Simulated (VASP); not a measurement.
# AlSi3C3N (an interface model) in VASP: single point with PBE

Aim: the single point of AlSi3C3N (an interface model) with PBE.

Everything below comes from runs of VASP 6.6.1. Logs are shortened: lines on timing, memory, paths and dates and some standing lists are left out, and cuts for length are marked.

### Step 1. The cell of the first run

The cell holds layers of an interface, 32 atoms: a = 3.095 Å, b = 3.095 Å, c = 40.958 Å, α = 90.00°, β = 90.00°, γ = 120.00°.

### Step 2. Single point, PBE

File INCAR:

```
SYSTEM = AlSi3C3N
  PREC = Accurate
  ENCUT = 520
  EDIFF = 1E-7
  ISMEAR = 0
  SIGMA = 0.05
  LREAL = Auto
  LASPH = .True.
  NELM = 80
  ALGO = Normal
  ISIF = 2
  LWAVE = .False.
  LCHARG = .False.
  GGA = PE
  NBANDS = 86
```

File KPOINTS:

```
Automatic mesh
0
Gamma
  9 9 1
  0 0 0
```

File POSCAR:

```
AlSi3C3N
1.0
    3.0950015819      0.0000000000      0.0000000000
   -1.5475007910      2.6803499947      0.0000000000
    0.0000000000      0.0000000000     40.9579100822
Si C N Al
12 12 4 4
Direct
    0.0582944451     -0.0582944451      0.0239187862
    0.7164358466      0.2835641534      0.0861069845
    0.3741671191      0.6258328809      0.1478189205
    0.0323167275     -0.0323167275      0.2096763954
    0.3576633390      0.6423366610      0.2715417886
    0.6828796110      0.3171203890      0.3332951833
    0.0077160824     -0.0077160824      0.3951328208
    0.6660848864      0.3339151136      0.4569927034
    0.3242523133      0.6757476867      0.5187462837
   -0.0177461795      0.0177461795      0.5805927798
    0.3060311603      0.6939688397      0.6425442189
    0.6115071615      0.3884928385      0.7054124858
    0.7252871242      0.2747128758      0.0399146994
    0.3819620640      0.6180379360      0.1014683561
    0.0397112314     -0.0397112314      0.1631759190
    0.3643931479      0.6356068521      0.2251698943
    0.6898047321      0.3101952679      0.2869211982
    0.0151240326     -0.0151240326      0.3486275838
    0.6730332352      0.3269667648      0.4106182361
    0.3314776026      0.6685223974      0.4723699040
   -0.0102640921      0.0102640921      0.5340720094
    0.3144351621      0.6855648379      0.5960368419
    0.6387520951      0.3612479049      0.6576373595
   -0.0544198956      0.0544198956      0.7146380702
    0.4920730213      0.5079269787      0.7660900412
    0.8094793177      0.1905206823      0.8253785092
    0.4640916877      0.5359083123      0.8866569881
    0.7870011621      0.2129988379      0.9480318917
    0.8247678928      0.1752321072      0.7778920897
    0.4751173675      0.5248826325      0.8395115543
    0.7965519964      0.2034480036      0.9010186433
    0.4553519356      0.5446480644      0.9633565781
```

Potentials or basis: VASP PAW PBE potentials, release 64 (Si, C, N, Al).

Command:

```sh
cat potpaw_PBE.64/Si/POTCAR potpaw_PBE.64/C/POTCAR potpaw_PBE.64/N/POTCAR potpaw_PBE.64/Al/POTCAR > POTCAR
mpirun -np 1 vasp_std > vasp.out
```

OUTCAR:

```text
SYSTEM = AlSi3C3N
   PREC = Accurate
   ENCUT = 520
   EDIFF = 1E-7
   ISMEAR = 0
   LREAL = Auto
   LASPH = .True.
   NELM = 80
   ISIF = 2
   GGA = PE

 ion  position               nearest neighbor table
   1  0.058  0.942  0.024-  13 1.90  13 1.90  13 1.90  32 2.98  32 2.98   2 3.10   2 3.10   2 3.14

   2  0.716  0.284  0.086-  14 1.89  14 1.89  13 1.89  14 1.90   3 3.08   3 3.08   1 3.10   1 3.10
                             3 3.12   1 3.14
   3  0.374  0.626  0.148-  15 1.89  15 1.89  14 1.90  15 1.90   2 3.08   2 3.08   4 3.09   4 3.09
                             2 3.12   4 3.13
   4  0.032  0.968  0.210-  16 1.89  16 1.90  16 1.90  15 1.90   5 3.08   3 3.09   3 3.09   5 3.11
                             5 3.11   3 3.13
   5  0.358  0.642  0.272-  17 1.89  17 1.90  17 1.90  16 1.90   6 3.07   4 3.08   6 3.11   6 3.11
                             4 3.11   4 3.11
   6  0.683  0.317  0.333-  18 1.89  18 1.90  18 1.90  17 1.90   5 3.07   7 3.07   5 3.11   5 3.11
                             7 3.11   7 3.11
   7  0.008  0.992  0.395-  19 1.89  19 1.89  19 1.90  18 1.91   6 3.07   8 3.09   8 3.09   6 3.11
                             6 3.11   8 3.13
   8  0.666  0.334  0.457-  20 1.89  20 1.89  19 1.90  20 1.90   9 3.08   9 3.08   7 3.09   7 3.09
                             9 3.12   7 3.13
   9  0.324  0.676  0.519-  21 1.89  21 1.89  20 1.90  21 1.90   8 3.08   8 3.08  10 3.09  10 3.09
                             8 3.12  10 3.13
  10  0.982  0.018  0.581-  22 1.89  22 1.90  22 1.90  21 1.91  11 3.07   9 3.09   9 3.09  11 3.12
                            11 3.12   9 3.13
  11  0.306  0.694  0.643-  23 1.89  23 1.89  23 1.89  22 1.91  12 3.05  10 3.07  10 3.12  10 3.12

  12  0.612  0.388  0.705-  24 1.82  24 1.82  24 1.83  23 1.96  11 3.05  29 3.18
  13  0.725  0.275  0.040-   2 1.89   1 1.90   1 1.90   1 1.90
  14  0.382  0.618  0.101-   2 1.89   2 1.89   3 1.90   2 1.90
  15  0.040  0.960  0.163-   3 1.89   3 1.89   3 1.90   4 1.90
  16  0.364  0.636  0.225-   4 1.89   4 1.90   4 1.90   5 1.90
  17  0.690  0.310  0.287-   5 1.89   5 1.90   5 1.90   6 1.90
  18  0.015  0.985  0.349-   6 1.89   6 1.90   6 1.90   7 1.91
  19  0.673  0.327  0.411-   7 1.89   7 1.89   8 1.90   7 1.90
  20  0.331  0.669  0.472-   8 1.89   8 1.89   9 1.90   8 1.90
  21  0.990  0.010  0.534-   9 1.89   9 1.89   9 1.90  10 1.91
  22  0.314  0.686  0.596-  10 1.89  10 1.90  10 1.90  11 1.91
  23  0.639  0.361  0.658-  11 1.89  11 1.89  11 1.89  12 1.96
  24  0.946  0.054  0.715-  12 1.82  12 1.82  12 1.83  29 2.67
  25  0.492  0.508  0.766-  29 1.85  29 1.85  29 1.85
  26  0.809  0.191  0.825-  30 1.88  30 1.88  30 1.88  29 1.95
  27  0.464  0.536  0.887-  31 1.88  31 1.88  31 1.88  30 1.93
  28  0.787  0.213  0.948-  32 1.89  32 1.90  32 1.90  31 1.93
  29  0.825  0.175  0.778-  25 1.85  25 1.85  25 1.85  26 1.95  24 2.67  30 3.07  30 3.07  30 3.14
                            12 3.18
  30  0.475  0.525  0.840-  26 1.88  26 1.88  26 1.88  27 1.93  31 3.05  29 3.07  29 3.07  31 3.11
                            31 3.11  29 3.14
  31  0.797  0.203  0.901-  27 1.88  27 1.88  27 1.88  28 1.93  30 3.05  32 3.10  32 3.10  30 3.11
                            30 3.11  32 3.14
[... 215 lines left out ...]
   IMIX   =      4    mixing-type and parameters
     AMIX     =   0.40;   BMIX     =  1.00
     AMIX_MAG =   1.60;   BMIX_MAG =  1.00
  volume/ion in A,a.u.               =      10.62        71.65
  Fermi-wavevector in a.u.,A,eV,Ry     =   1.182356  2.234328 19.020464  1.397965
  Thomas-Fermi vector in A             =   2.318611
   LORBIT       =      0    0 simple, 1 ext, 2 COOP (PROOUT), +10 PAW based schemes
   GGA     = PE    functional components
   LHFCALC =     F    Hartree Fock is set to
   AEXX    =    0.0000 exact exchange contribution
   IVDW    =     0    specifies the selected vdW correction
   LEPSILON=     F    determine dielectric tensor
   LRPA    =     F    only Hartree local field effects (RPA)
 non-spin polarized calculation
 Gauss-broadening in eV      SIGMA  =   0.05
  energy-cutoff  :      520.00
  volume of cell :      339.77
 maximum number of plane-waves:      9182
   NGX = 11   NGY = 11   NGZ =153

 number of electron     128.0000001 magnetization

 Free energy of the ion-electron system (eV)
  ---------------------------------------------------
  ext. energy  EPLUGINS =         0.00000000
  ---------------------------------------------------
  free energy    TOTEN  =      -235.20575499 eV

  energy without entropy =     -235.20105306  energy(sigma->0) =     -235.20340403

 E-fermi :   7.9717     XC(G=0): -11.1577

 val. band max:        7.9600693339   @ k =   0.2222  -0.0000   0.0000
 cond. band min:       7.9879014751   @ k =   0.0000   0.0000   0.0000
 fundamental gap:      0.0278321411
 Fermi energy:         7.9716889454

 k-point     1 :       0.0000    0.0000    0.0000
  band No.  band energies     occupation
      1      -8.1193      2.00000
      2      -7.8542      2.00000
      3      -7.8060      2.00000
      4      -7.6949      2.00000
      5      -7.5679      2.00000
      6      -7.3571      2.00000
[... 1885 lines left out ...]
     75      12.9024      0.00000
     76      13.2548      0.00000

 [... further k-points ...]

 [bands above 76 left out]

------------------------ aborting loop because EDIFF is reached ----------------------------------------

  FORCE on cell =-STRESS in cart. coord.  units (eV):
  Direction    XX          YY          ZZ          XY          YZ          ZX
  --------------------------------------------------------------------------------------
  -------------------------------------------------------------------------------------
  Total        4.6532774      3.6013206     -0.4998951     -0.9110213     -2.9776414      5.1574318
  in kB       21.9421586     16.9817405     -2.3572153     -4.2958482    -14.0408307     24.3194588
  external PRESSURE =      12.1888946 kB  Pullay stress =       0.0000000 kB

 VOLUME and BASIS-vectors are now :
 -----------------------------------------------------------------------------
  energy-cutoff  :      520.00
  volume of cell :      339.77
      direct lattice vectors                 reciprocal lattice vectors
     3.095001582  0.000000000  0.000000000     0.323101612  0.186542803  0.000000000
    -1.547500791  2.680349995  0.000000000     0.000000000  0.373085605  0.000000000
     0.000000000  0.000000000 40.957910082     0.000000000  0.000000000  0.024415308

 POSITION                                       TOTAL-FORCE (eV/Angst)
 -----------------------------------------------------------------------------------
     -1.27687      2.52410      0.97966        -0.001085      0.000626      0.009575
      1.77855      0.76005      3.52676        -0.003245      0.001874      0.000087
      0.18957      1.67745      6.05435        -0.001055      0.000609      0.002356
     -1.39747      2.59373      8.58791        -0.001182      0.000682      0.001368
      0.11295      1.72169     11.12178         0.000623     -0.000360      0.001577
      1.62277      0.84999     13.65107         0.001602     -0.000925     -0.000071
[... 24 lines left out ...]
      2.15049      0.54531     36.90384         0.002120     -0.001224      0.012724
      0.56647      1.45985     39.45707        -0.000465      0.000268     -0.009715
 -----------------------------------------------------------------------------------
    total drift:                                0.013373     -0.007721     -0.011304

  FREE ENERGIE OF THE ION-ELECTRON SYSTEM (eV)
  ---------------------------------------------------
  free  energy   TOTEN  =      -235.2057549920 eV

  energy  without entropy=     -235.2010530629  energy(sigma->0) =     -235.20340403
```

OSZICAR:

```text
N       E                     dE             d eps       ncg     rms          rms(c)
[... 51 lines left out ...]
DAV:  52    -0.235205779668E+03    0.22705E-04   -0.34071E-05  7136   0.711E-02    0.344E-02
DAV:  53    -0.235205770028E+03    0.96403E-05   -0.49932E-05  5096   0.251E-02    0.266E-02
DAV:  54    -0.235205765097E+03    0.49310E-05   -0.13968E-05  5264   0.144E-02    0.221E-02
DAV:  55    -0.235205759795E+03    0.53023E-05   -0.64253E-06  5576   0.216E-02    0.214E-02
DAV:  56    -0.235205756855E+03    0.29397E-05   -0.75104E-06  7608   0.426E-02    0.167E-02
DAV:  57    -0.235205754644E+03    0.22105E-05   -0.15898E-05  5200   0.150E-02    0.125E-02
DAV:  58    -0.235205755002E+03   -0.35788E-06   -0.42332E-06  4888   0.629E-03    0.104E-02
DAV:  59    -0.235205754992E+03    0.10086E-07   -0.72733E-08  2848   0.107E-03
   1 F= -.23520575E+03 E0= -.23520340E+03  d E =-.470193E-02
```

stdout:

```text
POSCAR found type information on POSCAR SiC N Al
 POSCAR found :  4 types and      32 ions
 scaLAPACK will be used
 LDA part: xc-table for (Slater+PW92), standard interpolation
 POSCAR, INCAR and KPOINTS ok, starting setup
 FFT: planning ... GRIDC
 FFT: planning ... GRID_SOFT
 FFT: planning ... GRID
 WAVECAR not read
 entering main loop
```

Wall time 68 min (1 thread of Intel Xeon Platinum 8488C (Sapphire Rapids), shared host); peak memory 0.71 GiB.

Results:

```yaml
Free_energy: -235.2058 eV
Pressure: 1.2 GPa
Largest_force: 0.013 eV/Å
Band_gap_on_the_k_mesh: zero (bands 64 and 65 overlap by 0.24 eV)
```

Forces on the atoms (eV/Å):
```
Si  -0.001  0.001  0.010
Si  -0.003  0.002  0.000
Si  -0.001  0.001  0.002
Si  -0.001  0.001  0.001
Si   0.001  0.000  0.002
Si   0.002 -0.001  0.000
Si  -0.002  0.001  0.001
Si   0.000  0.000  0.000
Si  -0.002  0.001 -0.002
Si  -0.001  0.000  0.002
Si   0.000  0.000  0.007
Si   0.002 -0.001  0.000
C    0.001 -0.001 -0.009
C    0.004 -0.002 -0.004
C    0.002 -0.001 -0.009
C    0.004 -0.002 -0.001
C   -0.002  0.001  0.000
C   -0.002  0.001 -0.001
C    0.000  0.000 -0.003
C    0.001 -0.001  0.000
C    0.003 -0.002  0.002
C   -0.004  0.002  0.000
C    0.000  0.000  0.005
C    0.001 -0.001 -0.009
N   -0.005  0.003  0.009
N   -0.001  0.001 -0.004
N    0.000  0.000 -0.008
N    0.002 -0.001 -0.003
Al   0.002 -0.001  0.002
Al   0.000  0.000  0.006
Al   0.002 -0.001  0.013
Al   0.000  0.000 -0.010
```

The gap in the log of VASP goes by the Fermi energy; the results here count the filled bands.